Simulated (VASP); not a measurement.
Here is a VASP 6.6.1 calculation.

File INCAR:

```
PREC = Accurate
ENCUT = 500
EDIFF = 1E-6
ISMEAR = 0
SIGMA = 0.05
LREAL = F
LASPH = T
NELM = 120
ALGO = Normal
ISIF = 2
LWAVE = F
LCHARG = F
NBANDS = 21
GGA_COMPAT = F
```

KPOINTS

```
Automatic mesh
0
Gamma
  6 6 6
```

File POSCAR:

```
Sn
1.0
    0.0000000000      3.1430942779      3.1430942779
    3.1430942779      0.0000000000      3.1430942779
    3.1430942779      3.1430942779      0.0000000000
Sn
2
Direct
    0.0000000000      0.0000000000      0.0000000000
    0.2500000000      0.2500000000      0.2500000000
```

Potentials or basis: VASP PAW LDA potentials, release 64 (Sn_d).

The run is started by

```sh
$ cat potpaw_LDA.64/Sn_d/POTCAR > POTCAR
$ mpirun -np 1 vasp_std > vasp.out
```

Task: What does it give for the pressure?

Result: 5.1 GPa.

Task: What does it give for the band gap on the k mesh?

Result: Zero (filled and empty bands touch).

Caveat: the cell stands under pressure; spin-orbit coupling is left out, which moves the levels of the heavy elements.

Run time: the LDA single point behind this (2 atoms in its input) took 8.9 s on one MPI rank of Intel Xeon 8481C. The host was shared, so the time is rough.
